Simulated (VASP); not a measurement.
## Fe: single point with PBEsol

Crystal: Fe.

```xyz
2
Lattice="2.4098 0.0000 0.0000 -1.2049 2.0870 0.0000 0.0000 0.0000 3.8419" Properties=species:S:1:pos:R:3 pbc="T T T"
Fe    0.0000    1.3913    0.9605
Fe    1.2049    0.6957    2.8815
```

This cell differs from its parent crystal: equal xx and yy strain of -1 %.

- Program: VASP 6.6.1
- Task: single point
- Functional: PBEsol
- Potentials or basis: VASP PAW PBE potentials, release 64 (Fe)
- Cutoff: 600 eV
- k mesh: 17 × 17 × 10
- Occupations: fermi-dirac, width 0.08 eV
- Spin: no spin polarisation
- Dipole correction: no
- Further INCAR settings: ALGO = Normal; EDIFF = 1e-06; NBANDS = 15

- Pressure: 4.9 GPa
- Band gap on the k mesh: zero (bands 8 and 9 overlap by 2.01 eV)

Stress tensor (GPa, compression positive):
```
6.22 0.00 0.00
0.00 6.22 0.00
0.00 0.00 2.18
```

Levels at points of the mesh, in eV from the Fermi level:
```csv
k point,band 5,band 6,band 7,band 8,band 9,band 10,band 11,band 12
"(0.00, 0.00, 0.00)",-1.71,-1.30,-1.30,-0.87,-0.87,0.41,0.77,0.77
"(0.00, 0.00, 0.50)",-1.90,-1.90,-1.90,-1.90,0.35,0.35,0.35,0.35
```

Run time: 45 s on 1 thread of Intel Xeon 8481C, with other jobs on the host, peak memory 0.18 GiB.

Caveat: the cell differs from its parent crystal (equal xx and yy strain of -1 %); the cell stands under pressure; the PAW data sets were made with another functional, which shifts forces and pressure a little; the run has no spin polarisation. Spin polarisation is off, so any magnetic state and its effect on volume and gap are missing.
